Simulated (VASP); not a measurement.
Crystal: Be3TeSe2.

```xyz
12
Lattice="3.8221 0.0000 0.0000 0.0000 3.8221 0.0000 0.0000 0.0000 15.6866" Properties=species:S:1:pos:R:3 pbc="T T T"
Be    1.9110    1.9110    2.9059
Be    0.0000    0.0000    5.3938
Be    1.9110    1.9110    7.8433
Be    0.0000    0.0000   10.2928
Be    1.9110    1.9110   12.7807
Be    0.0000    0.0000    0.0000
Te    0.0000    1.9110    1.4480
Te    1.9110    0.0000   14.2386
Se    1.9110    0.0000    4.1542
Se    0.0000    1.9110    6.6229
Se    1.9110    0.0000    9.0637
Se    0.0000    1.9110   11.5325
```

- Program: VASP 6.6.1
- Task: relaxation of cell and atoms
- Functional: PBE
- Potentials or basis: VASP PAW PBE potentials, release 64 (Be, Te, Se)
- Cutoff: 600 eV
- k mesh: 8 × 8 × 2
- Occupations: gaussian, width 0.02 eV
- Spin: no spin polarisation

At the start: pressure 0.1 GPa; volume 19.10 Å³/atom.

Task: Where does the relaxation end?

Result: Over 12 steps the energy falls by 2.4 meV/atom and the volume is 19.12 Å³/atom (+0.1 %); space group P-4m2 (No. 115, to 0.1 Å) before and after.

Step by step:
| step | energy change (eV) | largest force (eV/Å) | pressure (GPa) | volume (Å³) |
| --- | --- | --- | --- | --- |
| 1 | 0.0000 | 0.0922 | 0.08 | 229.15 |
| 2 | -0.0167 | 0.0565 | -0.01 | 229.45 |
| 3 | -0.0266 | 0.0781 | -0.14 | 229.88 |
| 4 | -0.0266 | 0.0740 | -0.13 | 229.87 |
| 5 | -0.0276 | 0.0259 | 0.07 | 229.20 |
| 6 | -0.0276 | 0.0262 | 0.07 | 229.19 |
| 7 | -0.0279 | 0.0328 | 0.01 | 229.40 |
| 8 | -0.0280 | 0.0507 | -0.15 | 229.97 |
| 9 | -0.0281 | 0.0427 | -0.08 | 229.71 |
| 10 | -0.0284 | 0.0335 | -0.06 | 229.65 |
| 11 | -0.0287 | 0.0112 | -0.02 | 229.51 |
| 12 | -0.0288 | 0.0059 | 0.00 | 229.45 |

Final structure:
```xyz
12
Lattice="3.7881 0.0000 0.0000 0.0000 3.7881 0.0000 0.0000 0.0000 15.9899" Properties=species:S:1:pos:R:3 pbc="T T T"
Be    1.8940    1.8940    2.9577
Be    0.0000    0.0000    5.4744
Be    1.8940    1.8940    7.9949
Be    0.0000    0.0000   10.5155
Be    1.8940    1.8940   13.0321
Be    0.0000    0.0000    0.0000
Te    0.0000    1.8940    1.4718
Te    1.8940    0.0000   14.5180
Se    1.8940    0.0000    4.2126
Se    0.0000    1.8940    6.7338
Se    1.8940    0.0000    9.2561
Se    0.0000    1.8940   11.7772
```

The PBE cell relaxation behind this (12 atoms in its input) took 16 min (wall time) on one MPI rank of AMD EPYC 9R45 (Zen 5). Launch command: `mpirun -np 1 vasp_std > vasp.out`. The host was shared, so the time is rough.
